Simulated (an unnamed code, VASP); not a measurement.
# One calculation of AlFe3, two programs

INCAR

```
SYSTEM = AlFe3
ALGO     = Normal         ! electronic algorithm
EDIFF    = 1E-6           ! SCF threshold, eV
ENCUT    = 520            ! plane-wave cutoff, eV
GGA      = PS             ! functional
ISIF     = 2              ! what is computed and relaxed
ISMEAR   = -1             ! smearing method
ISPIN    = 2              ! spin polarisation
LASPH    = .TRUE.         ! aspherical terms in the spheres
LCHARG   = .FALSE.        ! write CHGCAR
LMAXMIX  = 4              ! l up to which the mixer works
LORBIT   = 11             ! projections on sites
LREAL    = .FALSE.        ! projectors in reciprocal space
LWAVE    = .FALSE.        ! write WAVECAR
MAGMOM   = 3 3 3 0        ! initial moments
NBANDS   = 26             ! bands
NELM     = 150            ! most SCF steps
PREC     = Accurate       ! precision mode
SIGMA    = 0.05           ! smearing width, eV
```

The input KPOINTS:

```
k-points
0
G
  8 8 8
  0 0 0
```

Contents of POSCAR:

```
AlFe3
1.0
    0.0000000000      2.9062628533      2.9062628533
    2.9062628533      0.0000000000      2.9062628533
    2.9062628533      2.9062628533      0.0000000000
Fe Al
3 1
Direct
    0.7500000000      0.7500000000      0.7500000000
    0.2500000000      0.2500000000      0.2500000000
    0.5000000000      0.5000000000      0.5000000000
    0.0000000000      0.0000000000      0.0000000000
```

input.yaml

```yaml
crystal:
  lattice:
    - [0.0, 2.9062628533, 2.9062628533]
    - [2.9062628533, 0.0, 2.9062628533]
    - [2.9062628533, 2.9062628533, 0.0]
  atoms:
    - { symbol: Fe, position: [0.75, 0.75, 0.75], spin: 3.0 }
    - { symbol: Fe, position: [0.25, 0.25, 0.25], spin: 3.0 }
    - { symbol: Fe, position: [0.5, 0.5, 0.5], spin: 3.0 }
    - { symbol: Al, position: [0.0, 0.0, 0.0] }
kpoints:
  mp_grid: { grid: [8, 8, 8] }
scf:
  occupations: { method: fermi_dirac, width: 0.05 }
hamiltonian:
  xc: pbesol
  pseudopotentials: { kind: all_electron, lapw: { basis_error: 0.001 } }
magnetization:
  spin_polarized: true
output:
  forces: true
  stress: true
  eigenvalues: true
```

Change from the starting cell: volume scaled by 1.02.

Alike in both runs: task single point; functional PBEsol; k mesh 8 × 8 × 8; occupations fermi-dirac, width 0.05 eV; collinear spin.

```csv
,VASP,unnamed code
version,VASP 6.6.1,unnamed code
potentials or method,"VASP PAW PBE potentials, release 64 (Fe, Al), cutoff 520 eV","all-electron LAPW, scalar-relativistic"
```

VASP gave:

```
gap on the k mesh at the Fermi level (eV)                     : none
pressure (GPa)                                                : -12.4
net moment per atom (μB)                                      : 1.53
size of the moment on the site where the two differ most (μB) : 0.06
```

Question: What did the unnamed code give for the same quantities?

Answer: gap on the k mesh at the Fermi level (eV): none; pressure (GPa): -12.7; net moment per atom (μB): 1.53; size of the moment on the site where the two differ most (μB): 0.11.

VASP's potentials were made for PBE, not for PBEsol. Site moments also hang on the region over which each program counts them. A gap of «none» marks a metal or a gap that the smearing closes. The unnamed code ran all-electron here, and VASP with PAW potentials.

Cost of the runs:

|  | VASP | unnamed code |
| --- | --- | --- |
| wall time | not given | 19 s |
| run on | 1 core | 4 threads |
| processor | Intel Xeon 6975P-C (Granite Rapids) | Arm Neoverse V1 |
| launch command | `mpirun -np 1 vasp_std > vasp.out` | `dft run input.yaml --threads 4 --pin off --max-ram 12288MiB --backend cpu --events-out ev --progress --plain --runs-dir out` |

Each run was timed once on a shared host, so it is rough. A run may also have computed things that aren't shown. The unnamed code was a development build. These times show the scale of the cost.
